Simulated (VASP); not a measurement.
# Si16Au (a cell with a defect) in VASP: single point with LDA

Aim: the single point of Si16Au (a cell with a defect) with LDA.

All numbers are computed with VASP 6.6.1; they aren't measurements. Logs are shortened: lines on timing, memory, paths and dates and some standing lists are left out, and cuts for length are marked.

## 1. The cell of the first run

The cell holds a defect, 17 atoms: a = 7.679 Å, b = 7.679 Å, c = 7.679 Å, α = 60.00°, β = 60.00°, γ = 60.00°.

## 2. Single point, LDA, collinear spin

Input file INCAR:

```
PREC     = Accurate       # precision mode
ENCUT    = 520            # plane-wave cutoff, eV
EDIFF    = 1E-6           # SCF threshold, eV
ISMEAR   = -1             # smearing method
SIGMA    = 0.02           # smearing width, eV
LREAL    = Auto         
LASPH    = True           # aspherical terms in the spheres
NELM     = 150            # most SCF steps
ALGO     = Normal         # electronic algorithm
ISIF     = 2              # what is computed and relaxed
LWAVE    = False          # write WAVECAR
LCHARG   = False          # write CHGCAR
ISPIN    = 2              # spin polarisation
MAGMOM   = 0 0 0 0 0 0 0 0 0 0 0 0 0 0 0 0 1 # initial moments
LORBIT   = 11             # projections on sites
LMAXMIX  = 4              # l up to which the mixer works
NBANDS   = 56             # bands
```

Input file KPOINTS:

```
Automatic mesh
0
Gamma
  2 2 2
```

Input file POSCAR:

```
Si16Au
1.0
    0.0000000000      5.4300000000      5.4300000000
    5.4300000000      0.0000000000      5.4300000000
    5.4300000000      5.4300000000      0.0000000000
Si Au
16 1
Direct
    0.0123964256      0.0122515322      0.0148691085
    0.1361654864      0.1357891818      0.1375522761
   -0.0049761752     -0.0053638300      0.5113871596
    0.1094156197      0.1088098812      0.6534482638
   -0.0057386424      0.5090107195     -0.0048406435
    0.1083414160      0.6517042529      0.1088830734
   -0.0330762415      0.5070892188      0.5103024282
    0.1089290176      0.6231070466      0.6234764601
    0.5093878605     -0.0059220154     -0.0054575381
    0.6517347511      0.1086475131      0.1081507079
    0.5077540836     -0.0331988168      0.5094881652
    0.6234978717      0.1089109998      0.6228565599
    0.5085877558      0.5084164593     -0.0341753794
    0.6229057523      0.6227553867      0.1077687075
    0.4822167315      0.4821798800      0.4813681458
    0.6055074869      0.6052472308      0.6044856545
    0.3082798002      0.3084650595      0.3069897505
```

Potentials or basis: VASP PAW LDA potentials, release 64 (Si, Au).

Launch:

```console
$ cat potpaw_LDA.64/Si/POTCAR potpaw_LDA.64/Au/POTCAR > POTCAR
$ mpirun -np 1 vasp_std > vasp.out
```

OUTCAR:

```text
PREC = Accurate
   ENCUT = 520
   EDIFF = 1E-6
   ISMEAR = -1
   LREAL = Auto
   LASPH = True
   NELM = 150
   ISIF = 2
   ISPIN = 2
   LORBIT = 11

 ion  position               nearest neighbor table
   1  0.012  0.012  0.015-   6 2.29  10 2.29   4 2.29   2 2.32
   2  0.136  0.136  0.138-   1 2.32   5 2.35   9 2.35   3 2.35  17 3.22
   3  0.995  0.995  0.511-   4 2.33   8 2.33  12 2.33   2 2.35
   4  0.109  0.109  0.653-   1 2.29   3 2.33  17 2.44   7 2.50  11 2.50
   5  0.994  0.509  0.995-   6 2.33  14 2.33   8 2.33   2 2.35
   6  0.108  0.652  0.109-   1 2.29   5 2.33  17 2.43  13 2.51   7 2.52
   7  0.967  0.507  0.510-  16 2.29   8 2.33  17 2.43   4 2.50   6 2.52
   8  0.109  0.623  0.623-   7 2.33   5 2.33   3 2.33  15 2.35
   9  0.509  0.994  0.995-  10 2.33  14 2.33  12 2.33   2 2.35
  10  0.652  0.109  0.108-   1 2.29   9 2.33  17 2.43  13 2.51  11 2.52
  11  0.508  0.967  0.509-  16 2.29  12 2.33  17 2.44   4 2.50  10 2.52
  12  0.623  0.109  0.623-  11 2.33   9 2.33   3 2.33  15 2.35
  13  0.509  0.508  0.966-  16 2.29  14 2.33  17 2.43  10 2.51   6 2.51
  14  0.623  0.623  0.108-  13 2.33   9 2.33   5 2.33  15 2.35
  15  0.482  0.482  0.481-  16 2.32  12 2.35   8 2.35  14 2.35  17 3.27
  16  0.606  0.605  0.604-  13 2.29   7 2.29  11 2.29  15 2.32
  17  0.308  0.308  0.307-  13 2.43   6 2.43  10 2.43   7 2.43  11 2.44   4 2.44   2 3.22  15 3.27

  LATTYP: Found a face centered cubic cell.
 ALAT       =    10.8600000000

  Lattice vectors:

 A1 = (   0.0000000000,   5.4300000000,   5.4300000000)
 A2 = (   5.4300000000,   0.0000000000,   5.4300000000)
 A3 = (   5.4300000000,   5.4300000000,   0.0000000000)

Analysis of symmetry for initial positions (statically):
=====================================================================
 Subroutine PRICEL returns:
 Original cell was already a primitive cell.

 Routine SETGRP: Setting up the symmetry group for a
 face centered cubic supercell.

 Subroutine GETGRP returns: Found  1 space group operations
 (whereof  1 operations were pure point group operations)
 out of a pool of 48 trial point group operations.

The static configuration has the point symmetry C_1 .

Analysis of symmetry for dynamics (positions and initial velocities):
=====================================================================
 Subroutine PRICEL returns:
 Original cell was already a primitive cell.

 Routine SETGRP: Setting up the symmetry group for a
 face centered cubic supercell.

 Subroutine GETGRP returns: Found  1 space group operations
 (whereof  1 operations were pure point group operations)
 out of a pool of 48 trial point group operations.

The dynamic configuration has the point symmetry C_1 .

Analysis of structural, dynamic, and magnetic symmetry:
=====================================================================
 Subroutine PRICEL returns:
 Original cell was already a primitive cell.

 Routine SETGRP: Setting up the symmetry group for a
 face centered cubic supercell.

 Subroutine GETGRP returns: Found  1 space group operations
 (whereof  1 operations were pure point group operations)
 out of a pool of 48 trial point group operations.

The overall configuration has the point symmetry C_1 .

 Subroutine INISYM returns: Found  1 space group operations
 (whereof  1 operations are pure point group operations),
 and found     1 'primitive' translations

----------------------------------------------------------------------------------------

                                     Primitive cell

  volume of cell :     320.2060

  direct lattice vectors                    reciprocal lattice vectors
     0.000000000  5.430000000  5.430000000    -0.092081031  0.092081031  0.092081031
     5.430000000  0.000000000  5.430000000     0.092081031 -0.092081031  0.092081031
     5.430000000  5.430000000  0.000000000     0.092081031  0.092081031 -0.092081031

  length of vectors
     7.679179644  7.679179644  7.679179644     0.159489025  0.159489025  0.159489025

  position of ions in fractional coordinates (direct lattice)
     0.012396426  0.012251532  0.014869109
     0.136165486  0.135789182  0.137552276
     0.995023825  0.994636170  0.511387160
     0.109415620  0.108809881  0.653448264
     0.994261358  0.509010719  0.995159356
     0.108341416  0.651704253  0.108883073
[... 9 lines left out ...]
     0.605507487  0.605247231  0.604485655
     0.308279800  0.308465060  0.306989751

  ion indices of the primitive-cell ions
   primitive index   ion index
                 1           1
                 2           2
                 3           3
                 4           4
                 5           5
                 6           6
[... 9 lines left out ...]
                16          16
                17          17

[... 25 lines left out ...]

 Following reciprocal coordinates:
            Coordinates               Weight
  0.000000  0.000000  0.000000      1.000000
  0.500000  0.000000  0.000000      1.000000
  0.000000  0.500000  0.000000      1.000000
  0.000000  0.000000  0.500000      1.000000
  0.500000  0.500000  0.500000      1.000000
  0.500000  0.500000  0.000000      1.000000
  0.000000  0.500000  0.500000      1.000000
  0.500000  0.000000  0.500000      1.000000
   k-points           NKPTS =      8   k-points in BZ     NKDIM =      8   number of bands    NBANDS=     56
   number of dos      NEDOS =    301   number of ions     NIONS =     17
   total plane-waves  NPLWV = 216000
   dimension x,y,z NGX =    60 NGY =   60 NGZ =   60
   dimension x,y,z NGXF=   120 NGYF=  120 NGZF=  120
   ions per type =              16   1
   NGX,Y,Z   is equivalent  to a cutoff of  12.99, 12.99, 12.99 a.u.
   NGXF,Y,Z  is equivalent  to a cutoff of  25.98, 25.98, 25.98 a.u.
 SYSTEM =  unknown system
   PREC   = accura    normal or accurate (medium, high low for compatibility)
   ISTART =      0    job   : 0-new  1-cont  2-samecut
   ICHARG =      2    charge: 1-file 2-atom 10-const
   ISPIN  =      2    spin polarized calculation?
   LNONCOLLINEAR =      F non collinear calculations
   LSORBIT =      F    spin-orbit coupling
   LASPH  =      T    aspherical Exc in radial PAW
   ENCUT  =  520.0 eV  38.22 Ry    6.18 a.u.  14.28 14.28 14.28*2*pi/ulx,y,z
   NELM   =    150;   NELMIN=  2; NELMDL= -5     # of ELM steps
   EDIFF  = 0.1E-05   stopping-criterion for ELM
   LREAL  =      T    real-space projection
   EDIFFG = 0.1E-04   stopping-criterion for IOM
   NSW    =      0    number of steps for IOM
   IBRION =     -1    ionic relax: 0-MD 1-quasi-New 2-CG
   NFREE  =      0    steps in history (QN), initial steepest desc. (CG)
   ISIF   =      2    stress and relaxation
   ISYM   =      2    0-nonsym 1-usesym 2-fastsym
   POTIM  = 0.5000    time-step for ionic-motion
   TEBEG  =    0.0;   TEEND  =   0.0 temperature during run
   PSTRESS=    0.0 pullay stress
   NELECT =      75.0000    total number of electrons
   NUPDOWN=      -1.0000    fix difference up-down
   EMIN   =  10.00;   EMAX   =-10.00  energy-range for DOS
   EFERMI =   0.00;   METHOD = LEGACY
   ISMEAR =    -1;   SIGMA  =   0.02  broadening in eV -4-tet -1-fermi 0-gaus
   EFERMI_NEDOS =   21; number of points for ismear=-14 and -15
   IALGO  =     38    algorithm
   IMIX   =      4    mixing-type and parameters
     AMIX     =   0.40;   BMIX     =  1.00
     AMIX_MAG =   1.60;   BMIX_MAG =  1.00
  volume/ion in A,a.u.               =      18.84       127.11
  Fermi-wavevector in a.u.,A,eV,Ry     =   1.009142  1.907001 13.855720  1.018367
  Thomas-Fermi vector in A             =   2.142052
   LORBIT       =     11    0 simple, 1 ext, 2 COOP (PROOUT), +10 PAW based schemes
   GGA     = CA    functional components
   LHFCALC =     F    Hartree Fock is set to
   AEXX    =    0.0000 exact exchange contribution
   IVDW    =     0    specifies the selected vdW correction
   LEPSILON=     F    determine dielectric tensor
   LRPA    =     F    only Hartree local field effects (RPA)
 spin polarized calculation
  energy-cutoff  :      520.00
  volume of cell :      320.21
 maximum number of plane-waves:      8646
 NGX is ok and might be reduce to    60

 number of electron      75.0000001 magnetization       0.0005177

 number of electron      75.0000001 magnetization      -0.0000151

 Free energy of the ion-electron system (eV)
  ---------------------------------------------------
  ext. energy  EPLUGINS =         0.00000000
  ---------------------------------------------------
  free energy    TOTEN  =       -96.34030747 eV

  energy without entropy =      -96.33249860  energy(sigma->0) =      -96.33640304

 E-fermi :   6.9956     XC(G=0):  -9.9865

 val. band max:        6.9848967134   @ k =   0.0000   0.0000   0.0000
 cond. band min:       7.0014858220   @ k =   0.0000   0.0000   0.0000
 fundamental gap:      0.0165891086
 Fermi energy:         6.9955940621

 spin component 1

 k-point     1 :       0.0000    0.0000    0.0000
  band No.  band energies     occupation
      1      -5.8778      1.00000
      2      -3.6033      1.00000
      3      -3.3937      1.00000
      4      -3.2557      1.00000
      5      -3.2436      1.00000
      6      -2.3360      1.00000
[... 405 lines left out ...]
     48      10.4749      0.00000
     49      10.5143      0.00000
 Fermi energy:         6.9955940621

 spin component 2

 k-point     1 :       0.0000    0.0000    0.0000
  band No.  band energies     occupation
      1      -5.8778      1.00000
      2      -3.6033      1.00000
      3      -3.3937      1.00000
      4      -3.2557      1.00000
      5      -3.2436      1.00000
      6      -2.3360      1.00000
[... 405 lines left out ...]
     48      10.4749      0.00000
     49      10.5143      0.00000
 [bands above 49 left out]

------------------------ aborting loop because EDIFF is reached ----------------------------------------

  FORCE on cell =-STRESS in cart. coord.  units (eV):
  Direction    XX          YY          ZZ          XY          YZ          ZX
  --------------------------------------------------------------------------------------
  -------------------------------------------------------------------------------------
  Total        5.6633708      5.6834939      5.9161656     -0.7062674     -0.5965168     -0.5628682
  in kB       28.3371452     28.4378329     29.6020251     -3.5338675     -2.9847214     -2.8163575
  external PRESSURE =      28.7923344 kB  Pullay stress =       0.0000000 kB

 VOLUME and BASIS-vectors are now :
 -----------------------------------------------------------------------------
  energy-cutoff  :      520.00
  volume of cell :      320.21
      direct lattice vectors                 reciprocal lattice vectors
     0.000000000  5.430000000  5.430000000    -0.092081031  0.092081031  0.092081031
     5.430000000  0.000000000  5.430000000     0.092081031 -0.092081031  0.092081031
     5.430000000  5.430000000  0.000000000     0.092081031  0.092081031 -0.092081031

 POSITION                                       TOTAL-FORCE (eV/Angst)
 -----------------------------------------------------------------------------------
      0.14727      0.14805      0.13384         0.003065     -0.004780      0.002474
      1.48424      1.48629      1.47671         0.054731      0.056410      0.039157
      8.17771      8.17981     10.80385        -0.006328     -0.007335     -0.013056
      4.13906      4.14235      1.18496        -0.016415     -0.012525      0.029248
      8.16764     10.80255      8.16277         0.000038     -0.022692      0.006858
      4.12999      1.17953      4.12705         0.002603      0.042485     -0.004050
[... 9 lines left out ...]
      6.56885      6.57026      6.57440         0.011223      0.004662      0.023631
      3.34192      3.34091      3.34892         0.012911      0.026826     -0.030166
 -----------------------------------------------------------------------------------
    total drift:                                0.000504      0.000485      0.006667

  FREE ENERGIE OF THE ION-ELECTRON SYSTEM (eV)
  ---------------------------------------------------
  free  energy   TOTEN  =       -96.3403074719 eV

  energy  without entropy=      -96.3324986002  energy(sigma->0) =      -96.33640304

 total charge

# of ion       s       p       d       tot
------------------------------------------
    1        0.762   0.966   0.000   1.727
    2        0.753   0.954   0.000   1.706
    3        0.751   0.962   0.000   1.713
    4        0.749   0.944   0.000   1.693
    5        0.751   0.962   0.000   1.714
    6        0.750   0.943   0.000   1.693
[... 9 lines left out ...]
   16        0.761   0.966   0.000   1.727
   17        0.774   0.584   8.724  10.082
--------------------------------------------------
tot         12.805  15.857   8.724  37.386

 magnetization (x)

# of ion       s       p       d       tot
------------------------------------------
    1       -0.000   0.000   0.000  -0.000
    2       -0.000  -0.000   0.000  -0.000
    3       -0.000   0.000   0.000   0.000
    4       -0.000  -0.000   0.000  -0.000
    5       -0.000   0.000   0.000   0.000
    6       -0.000  -0.000   0.000  -0.000
[... 9 lines left out ...]
   16       -0.000  -0.000   0.000  -0.000
   17       -0.000  -0.000   0.000   0.000
--------------------------------------------------
tot         -0.000  -0.000   0.000   0.000
```

Wall time 11 min (1 thread of Intel Xeon 8481C, shared host); peak memory 0.5 GiB.

What came out:

```
Free energy                                           : -96.3403 eV
Pressure                                              : 2.9 GPa
Largest force                                         : 0.103 eV/Å
Net moment                                            : 0.00 μB per cell
Valence electrons inside the program's atomic spheres : Si 1.73, 1.71, 1.69 (each value once); Au 10.08
```

Forces on the atoms (eV/Å):
```
Si   0.003 -0.005  0.002
Si   0.055  0.056  0.039
Si  -0.006 -0.007 -0.013
Si  -0.016 -0.013  0.029
Si   0.000 -0.023  0.007
Si   0.003  0.042 -0.004
Si  -0.001 -0.009  0.022
Si  -0.002 -0.016 -0.015
Si  -0.013 -0.002  0.006
Si   0.045  0.014 -0.005
Si  -0.007 -0.002  0.020
Si  -0.018  0.000 -0.019
Si   0.000 -0.007  0.000
Si  -0.007 -0.003 -0.001
Si  -0.058 -0.058 -0.062
Si   0.011  0.005  0.024
Au   0.013  0.027 -0.030
```

Caveat: the k points lie up to 0.50 Å⁻¹ apart; spin-orbit coupling is left out, which moves the levels of the heavy elements.
